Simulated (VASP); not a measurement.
# Pd (Fd-3m) in VASP: notebook

Runs on Pd. Level: LDA. Tasks: single point.

Program: VASP 6.6.1. These are calculated values, not measurements. Logs are shortened: lines on timing, memory, paths and dates and some standing lists are left out, and cuts for length are marked.

## (1) The cell of the first run

Symmetry: Fd-3m, No. 227, cubic system. Conventional cell: a = 4.518 Å, b = 4.518 Å, c = 4.518 Å, α = 90.00°, β = 90.00°, γ = 90.00°. Within 2.6 Å of Pd (site symmetry -43m) lie 4 Pd at 1.96 Å.

This isn't the form of Pd at room conditions, which is fcc.

## (2) Single point, LDA (11.52 Å³/atom)

Input file INCAR:

```
SYSTEM = Pd
  PREC = Accurate
  ENCUT = 500
  EDIFF = 1E-6
  ISMEAR = -1
  SIGMA = 0.1
  LREAL = .False.
  LASPH = .True.
  NELM = 120
  ALGO = Normal
  ISIF = 2
  LWAVE = .False.
  LCHARG = .False.
  GGA = CA
  NBANDS = 17
  GGA_COMPAT = .False.
```

Input file KPOINTS:

```
Automatic mesh
0
Gamma
  13 13 13
  0 0 0
```

Input file POSCAR:

```
Pd
1.0
    0.0000000000      2.2587917814      2.2587917814
    2.2587917814      0.0000000000      2.2587917814
    2.2587917814      2.2587917814      0.0000000000
Pd
2
Direct
   -0.1250000000     -0.1250000000     -0.1250000000
    0.1250000000      0.1250000000      0.1250000000
```

Potentials or basis: VASP PAW LDA potentials, release 64 (Pd).

Run with:

```console
$ cat potpaw_LDA.64/Pd/POTCAR > POTCAR
$ mpirun -np 1 vasp_std > vasp.out
```

OUTCAR:

```text
SYSTEM = Pd
   PREC = Accurate
   ENCUT = 500
   EDIFF = 1E-6
   ISMEAR = -1
   LREAL = .False.
   LASPH = .True.
   NELM = 120
   ISIF = 2
   GGA = CA

 ion  position               nearest neighbor table
   1  0.875  0.875  0.875-   2 1.96   2 1.96   2 1.96   2 1.96
   2  0.125  0.125  0.125-   1 1.96   1 1.96   1 1.96   1 1.96

  LATTYP: Found a face centered cubic cell.
 ALAT       =     4.5175835628

  Lattice vectors:

 A1 = (   0.0000000000,   2.2587917814,   2.2587917814)
 A2 = (   2.2587917814,   0.0000000000,   2.2587917814)
 A3 = (   2.2587917814,   2.2587917814,   0.0000000000)

Analysis of symmetry for initial positions (statically):
=====================================================================
 Subroutine PRICEL returns:
 Original cell was already a primitive cell.

 Routine SETGRP: Setting up the symmetry group for a
 face centered cubic supercell.

 Subroutine GETGRP returns: Found 48 space group operations
 (whereof 12 operations were pure point group operations)
 out of a pool of 48 trial point group operations.

The static configuration has the point symmetry D_3d.
 The point group associated with its full space group is O_h .

Analysis of symmetry for dynamics (positions and initial velocities):
=====================================================================
 Subroutine PRICEL returns:
 Original cell was already a primitive cell.

 Routine SETGRP: Setting up the symmetry group for a
 face centered cubic supercell.

 Subroutine GETGRP returns: Found 48 space group operations
 (whereof 12 operations were pure point group operations)
 out of a pool of 48 trial point group operations.

The dynamic configuration has the point symmetry D_3d.
 The point group associated with its full space group is O_h .

 Subroutine INISYM returns: Found 48 space group operations
 (whereof 12 operations are pure point group operations),
 and found     1 'primitive' translations

----------------------------------------------------------------------------------------

                                     Primitive cell

  volume of cell :      23.0493

  direct lattice vectors                    reciprocal lattice vectors
     0.000000000  2.258791781  2.258791781    -0.221357278  0.221357278  0.221357278
     2.258791781  0.000000000  2.258791781     0.221357278 -0.221357278  0.221357278
     2.258791781  2.258791781  0.000000000     0.221357278  0.221357278 -0.221357278

  length of vectors
     3.194413972  3.194413972  3.194413972     0.383402052  0.383402052  0.383402052

  position of ions in fractional coordinates (direct lattice)
     0.875000000  0.875000000  0.875000000
     0.125000000  0.125000000  0.125000000

  ion indices of the primitive-cell ions
   primitive index   ion index
                 1           1
                 2           2

----------------------------------------------------------------------------------------

 KPOINTS: Automatic mesh

Automatic generation of k-mesh.
 Grid dimensions read from file:
 generate k-points for:   13   13   13

 Generating k-lattice:

  Cartesian coordinates                     Fractional coordinates (reciprocal lattice)
    -0.017027483  0.017027483  0.017027483     0.076923077  0.000000000  0.000000000
     0.017027483 -0.017027483  0.017027483     0.000000000  0.076923077  0.000000000
     0.017027483  0.017027483 -0.017027483     0.000000000  0.000000000  0.076923077

  Length of vectors
     0.029492466  0.029492466  0.029492466

  Shift w.r.t. Gamma in fractional coordinates (k-lattice)
     0.000000000  0.000000000  0.000000000

 Subroutine IBZKPT returns following result:
 ===========================================

 Found     84 irreducible k-points:

 Following reciprocal coordinates:
            Coordinates               Weight
  0.000000  0.000000  0.000000      1.000000
  0.076923  0.000000  0.000000      8.000000
  0.153846  0.000000  0.000000      8.000000
  0.230769  0.000000  0.000000      8.000000
  0.307692  0.000000  0.000000      8.000000
  0.384615  0.000000  0.000000      8.000000
[... 16 lines left out ...]
  0.384615  0.153846  0.000000     24.000000
  0.461538  0.153846  0.000000     24.000000
 [... further k-points ...]
   k-points           NKPTS =     84   k-points in BZ     NKDIM =     84   number of bands    NBANDS=     17
   number of dos      NEDOS =    301   number of ions     NIONS =      2
   total plane-waves  NPLWV =  13824
   dimension x,y,z NGX =    24 NGY =   24 NGZ =   24
   dimension x,y,z NGXF=    48 NGYF=   48 NGZF=   48
   ions per type =               2
   NGX,Y,Z   is equivalent  to a cutoff of  12.49, 12.49, 12.49 a.u.
   NGXF,Y,Z  is equivalent  to a cutoff of  24.98, 24.98, 24.98 a.u.
 SYSTEM =  Pd
   PREC   = accura    normal or accurate (medium, high low for compatibility)
   ISTART =      0    job   : 0-new  1-cont  2-samecut
   ICHARG =      2    charge: 1-file 2-atom 10-const
   ISPIN  =      1    spin polarized calculation?
   LNONCOLLINEAR =      F non collinear calculations
   LSORBIT =      F    spin-orbit coupling
   LASPH  =      T    aspherical Exc in radial PAW
   ENCUT  =  500.0 eV  36.75 Ry    6.06 a.u.   5.82  5.82  5.82*2*pi/ulx,y,z
   NELM   =    120;   NELMIN=  2; NELMDL= -5     # of ELM steps
   EDIFF  = 0.1E-05   stopping-criterion for ELM
   LREAL  =      F    real-space projection
[... 7 lines left out ...]
   TEBEG  =    0.0;   TEEND  =   0.0 temperature during run
   PSTRESS=    0.0 pullay stress
   NELECT =      20.0000    total number of electrons
   NUPDOWN=      -1.0000    fix difference up-down
   EMIN   =  10.00;   EMAX   =-10.00  energy-range for DOS
   EFERMI =   0.00;   METHOD = LEGACY
   ISMEAR =    -1;   SIGMA  =   0.10  broadening in eV -4-tet -1-fermi 0-gaus
   EFERMI_NEDOS =   21; number of points for ismear=-14 and -15
   IALGO  =     38    algorithm
   IMIX   =      4    mixing-type and parameters
     AMIX     =   0.40;   BMIX     =  1.00
     AMIX_MAG =   1.60;   BMIX_MAG =  1.00
  volume/ion in A,a.u.               =      11.52        77.77
  Fermi-wavevector in a.u.,A,eV,Ry     =   1.561464  2.950739 33.173313  2.438170
  Thomas-Fermi vector in A             =   2.664525
   LORBIT       =      0    0 simple, 1 ext, 2 COOP (PROOUT), +10 PAW based schemes
   GGA     = CA    functional components
   LHFCALC =     F    Hartree Fock is set to
   AEXX    =    0.0000 exact exchange contribution
   IVDW    =     0    specifies the selected vdW correction
   LEPSILON=     F    determine dielectric tensor
   LRPA    =     F    only Hartree local field effects (RPA)
 non-spin polarized calculation
  energy-cutoff  :      500.00
  volume of cell :       23.05
 maximum number of plane-waves:       597
   NGX = 11   NGY = 11   NGZ = 11

 number of electron      19.9999993 magnetization

 Free energy of the ion-electron system (eV)
  ---------------------------------------------------
  ext. energy  EPLUGINS =         0.00000000
  ---------------------------------------------------
  free energy    TOTEN  =         0.31958119 eV

  energy without entropy =        0.38958837  energy(sigma->0) =        0.35458478

 E-fermi :  16.1376     XC(G=0): -14.6969

 val. band max:       16.1323603546   @ k =   0.1538   0.0000   0.0000
 cond. band min:      16.1675413184   @ k =  -0.4615   0.2308   0.0769
 fundamental gap:      0.0351809638
 Fermi energy:        16.1375532991

 k-point     1 :       0.0000    0.0000    0.0000
  band No.  band energies     occupation
      1       6.0846      2.00000
      2       6.2464      2.00000
      3       6.2464      2.00000
      4       7.8031      2.00000
      5       7.8031      2.00000
      6       7.8031      2.00000
[... 9 lines left out ...]
     16      33.6226      0.00000
     17      35.6657      0.00000

 k-point     2 :       0.0769    0.0000    0.0000
  band No.  band energies     occupation
      1       6.1697      2.00000
      2       6.1697      2.00000
      3       6.2519      2.00000
      4       7.7896      2.00000
      5       7.9396      2.00000
      6       7.9396      2.00000
[... 9 lines left out ...]
     16      33.2186      0.00000
     17      35.0898      0.00000

 k-point     3 :       0.1538    0.0000    0.0000
  band No.  band energies     occupation
      1       6.0431      2.00000
      2       6.0431      2.00000
      3       6.6517      2.00000
      4       7.8494      2.00000
      5       8.1950      2.00000
      6       8.1950      2.00000
[... 9 lines left out ...]
     16      34.0548      0.00000
     17      34.5109      0.00000

 k-point     4 :       0.2308    0.0000    0.0000
  band No.  band energies     occupation
      1       5.9984      2.00000
      2       5.9984      2.00000
      3       6.8860      2.00000
      4       8.3083      2.00000
      5       8.3083      2.00000
      6       8.3407      2.00000
[... 9 lines left out ...]
     16      33.6717      0.00000
     17      33.6717      0.00000
[... 343 lines left out ...]
      1       5.2610      2.00000
      2       6.8844      2.00000
      3       6.9651      2.00000
      4       7.6111      2.00000
      5       8.8842      2.00000
      6       9.4415      2.00000
[... 9 lines left out ...]
     16      32.4268      0.00000
     17      34.4334      0.00000

 k-point    23 :       0.3846    0.1538    0.0000
  band No.  band energies     occupation
      1       5.3250      2.00000
      2       6.5655      2.00000
      3       7.1814      2.00000
      4       7.3531      2.00000
      5       9.2543      2.00000
      6       9.6795      2.00000
[... 9 lines left out ...]
     16      33.0681      0.00000
     17      35.0964      0.00000

 k-point    24 :       0.4615    0.1538    0.0000
  band No.  band energies     occupation
      1       5.4327      2.00000
      2       6.4199      2.00000
      3       6.9266      2.00000
      4       7.5402      2.00000
      5       8.9671      2.00000
      6       9.6778      2.00000
[... 9 lines left out ...]
     16      33.9916      0.00000
     17      35.5737      0.00000

 [... further k-points ...]

------------------------ aborting loop because EDIFF is reached ----------------------------------------

  FORCE on cell =-STRESS in cart. coord.  units (eV):
  Direction    XX          YY          ZZ          XY          YZ          ZX
  --------------------------------------------------------------------------------------
  -------------------------------------------------------------------------------------
  Total       41.1579320     41.1579320     41.1579320     -0.0000000      0.0000000     -0.0000000
  in kB     2860.9188229   2860.9188229   2860.9188229     -0.0000000      0.0000000     -0.0000000
  external PRESSURE =    2860.9188229 kB  Pullay stress =       0.0000000 kB

 VOLUME and BASIS-vectors are now :
 -----------------------------------------------------------------------------
  energy-cutoff  :      500.00
  volume of cell :       23.05
      direct lattice vectors                 reciprocal lattice vectors
     0.000000000  2.258791781  2.258791781    -0.221357278  0.221357278  0.221357278
     2.258791781  0.000000000  2.258791781     0.221357278 -0.221357278  0.221357278
     2.258791781  2.258791781  0.000000000     0.221357278  0.221357278 -0.221357278

 POSITION                                       TOTAL-FORCE (eV/Angst)
 -----------------------------------------------------------------------------------
      3.95289      3.95289      3.95289         0.000000      0.000000      0.000000
      0.56470      0.56470      0.56470        -0.000000     -0.000000     -0.000000
 -----------------------------------------------------------------------------------
    total drift:                                0.000000      0.000000      0.000000

  FREE ENERGIE OF THE ION-ELECTRON SYSTEM (eV)
  ---------------------------------------------------
  free  energy   TOTEN  =         0.3195811875 eV

  energy  without entropy=        0.3895883693  energy(sigma->0) =        0.35458478
```

It took 35 s on 1 thread of Intel Xeon 8481C, shared host; peak memory 0.14 GiB.

Results:

| Item | Value |
| --- | --- |
| Free energy | 0.3196 eV |
| Pressure | 286.1 GPa |
| Band gap on the k mesh | zero (bands 10 and 11 overlap by 1.15 eV) |

Levels at points of the mesh, in eV from the Fermi level:
| k point | band 8 | band 9 | band 10 | band 11 | band 12 | band 13 |
| --- | --- | --- | --- | --- | --- | --- |
| (0.00, 0.00, 0.00) | -3.87 | -3.87 | 0.05 | 0.05 | 13.85 | 14.20 |

Caveat: the cell stands under pressure.

## (3) Single point, LDA (18.62 Å³/atom)

This run uses another cell than the first one, of 18.62 Å³/atom.

Input file INCAR:

```
SYSTEM = Pd
PREC = Accurate
ENCUT = 500
EDIFF = 1E-6
ISMEAR = -1
SIGMA = 0.1
LREAL = .False.
LASPH = .True.
NELM = 120
ALGO = Normal
ISIF = 2
LWAVE = .False.
LCHARG = .False.
NBANDS = 17
GGA_COMPAT = .False.
```

Input file KPOINTS:

```
regular mesh
0
Gamma
  13 13 13
  0 0 0
```

Input file POSCAR:

```
Pd
1.0
    0.0000000000      2.6503395232      2.6503395232
    2.6503395232      0.0000000000      2.6503395232
    2.6503395232      2.6503395232      0.0000000000
Pd
2
Direct
   -0.1250000000     -0.1250000000     -0.1250000000
    0.1250000000      0.1250000000      0.1250000000
```

Potentials or basis: VASP PAW LDA potentials, release 64 (Pd).

Run with:

```console
$ cat potpaw_LDA.64/Pd/POTCAR > POTCAR
$ mpirun -np 1 vasp_std > vasp.out
```

Wall time 39 s (1 thread of Intel Xeon 8481C, shared host); peak memory 0.17 GiB.

Results (log left out):

| Item | Value |
| --- | --- |
| Free energy | -9.8047 eV |
| Pressure | 25.5 GPa |
| Band gap on the k mesh | zero (bands 10 and 11 overlap by 0.60 eV) |

Levels at points of the mesh, in eV from the Fermi level:
| k point | band 6 | band 7 | band 8 | band 9 | band 10 | band 11 | band 12 | band 13 | band 14 | band 15 |
| --- | --- | --- | --- | --- | --- | --- | --- | --- | --- | --- |
| (0.00, 0.00, 0.00) | -4.62 | -2.00 | -2.00 | -2.00 | -0.15 | -0.15 | 13.32 | 13.47 | 13.47 | 13.47 |

Caveat: the cell stands under pressure.

## (4) Single point, LDA (20.39 Å³/atom)

This run uses another cell than the first one, of 20.39 Å³/atom.

Input file INCAR:

```
SYSTEM = Pd
ALGO = Normal ; EDIFF = 1E-6
ENCUT = 500 ; GGA = CA
GGA_COMPAT = .False. ; ISIF = 2
ISMEAR = -1 ; LASPH = .True.
LCHARG = .False. ; LREAL = .False.
LWAVE = .False. ; NBANDS = 17
NELM = 120 ; PREC = Accurate
SIGMA = 0.1
```

Input file KPOINTS:

```
k-points
0
Gamma
  13 13 13
  0 0 0
```

Input file POSCAR:

```
Pd
1.0
    0.0000000000      2.7319391812      2.7319391812
    2.7319391812      0.0000000000      2.7319391812
    2.7319391812      2.7319391812      0.0000000000
Pd
2
Direct
   -0.1250000000     -0.1250000000     -0.1250000000
    0.1250000000      0.1250000000      0.1250000000
```

Run with:

```console
$ cat potpaw_LDA.64/Pd/POTCAR > POTCAR
$ mpirun -np 1 vasp_std > vasp.out
```

Wall time 32 s (1 thread of Intel Xeon (Emerald Rapids), shared host); peak memory 0.17 GiB.

Results (log left out):

```
Free energy            : -10.1790 eV
Pressure               : 9.5 GPa
Band gap on the k mesh : zero (bands 10 and 11 overlap by 0.52 eV)
```

Levels at points of the mesh, in eV from the Fermi level:
```csv
k point,band 6,band 7,band 8,band 9,band 10,band 11,band 12,band 13,band 14,band 15
"(0.00, 0.00, 0.00)",-4.09,-1.75,-1.75,-1.75,-0.16,-0.16,12.89,12.89,12.89,12.99
```

Caveat: the cell stands under pressure.

## (5) Single point, LDA (9.97 Å³/atom)

This run uses another cell than the first one, of 9.97 Å³/atom.

Input file INCAR:

```
PREC     = Accurate       # precision mode
ENCUT    = 500            # plane-wave cutoff, eV
EDIFF    = 1E-6           # SCF threshold, eV
ISMEAR   = -1             # smearing method
SIGMA    = 0.1            # smearing width, eV
LREAL    = F              # projectors in reciprocal space
LASPH    = T              # aspherical terms in the spheres
NELM     = 120            # most SCF steps
ALGO     = Normal         # electronic algorithm
ISIF     = 2              # what is computed and relaxed
LWAVE    = F              # write WAVECAR
LCHARG   = F              # write CHGCAR
NBANDS   = 17             # bands
GGA_COMPAT= F
```

Input file KPOINTS:

```
Automatic mesh
0
Gamma
  13 13 13
```

Input file POSCAR:

```
Pd
1.0
    0.0000000000      2.1525136901      2.1525136901
    2.1525136901      0.0000000000      2.1525136901
    2.1525136901      2.1525136901      0.0000000000
Pd
2
Direct
   -0.1250000000     -0.1250000000     -0.1250000000
    0.1250000000      0.1250000000      0.1250000000
```

Run with:

```console
$ cat potpaw_LDA.64/Pd/POTCAR > POTCAR
$ mpirun -np 1 vasp_std > vasp.out
```

It took 28 s on 1 thread of Intel Xeon 8481C, shared host; peak memory 0.14 GiB.

Results (log left out):

```yaml
Free_energy: 7.3663 eV
Pressure: 453.2 GPa
Band_gap_on_the_k_mesh: zero (bands 10 and 11 overlap by 1.39 eV)
```

Levels at points of the mesh, in eV from the Fermi level:
| k point | band 8 | band 9 | band 10 | band 11 | band 12 | band 13 |
| --- | --- | --- | --- | --- | --- | --- |
| (0.00, 0.00, 0.00) | -4.68 | -4.68 | 0.25 | 0.25 | 13.57 | 13.91 |

Caveat: atoms lie so close that the PAW spheres overlap strongly, which falsifies energies and pressures; the cell stands under pressure.

## (6) Summary

| cell | gap on the mesh (eV) | pressure (GPa) |
| --- | --- | --- |
| a = 3.194 Å, angles 60.0°, 2 atoms | none | 286.1 |
| a = 3.748 Å, angles 60.0°, 2 atoms | none | 25.5 |
| a = 3.864 Å, angles 60.0°, 2 atoms | none | 9.5 |
| a = 3.044 Å, angles 60.0°, 2 atoms | none | 453.2 |

Alike in all rows: task single point; level LDA; potentials or basis VASP PAW LDA potentials, release 64 (Pd); no spin polarisation; k mesh 13 × 13 × 13; cutoff (eV) 500; smearing fermi-dirac 0.1 eV.

Caveats: the cell stands under pressure; atoms lie so close that the PAW spheres overlap strongly, which falsifies energies and pressures (at least some runs).

Absolute energies hang on the potentials; compare differences alone.

The gap in the log of VASP goes by the Fermi energy; the results here count the filled bands.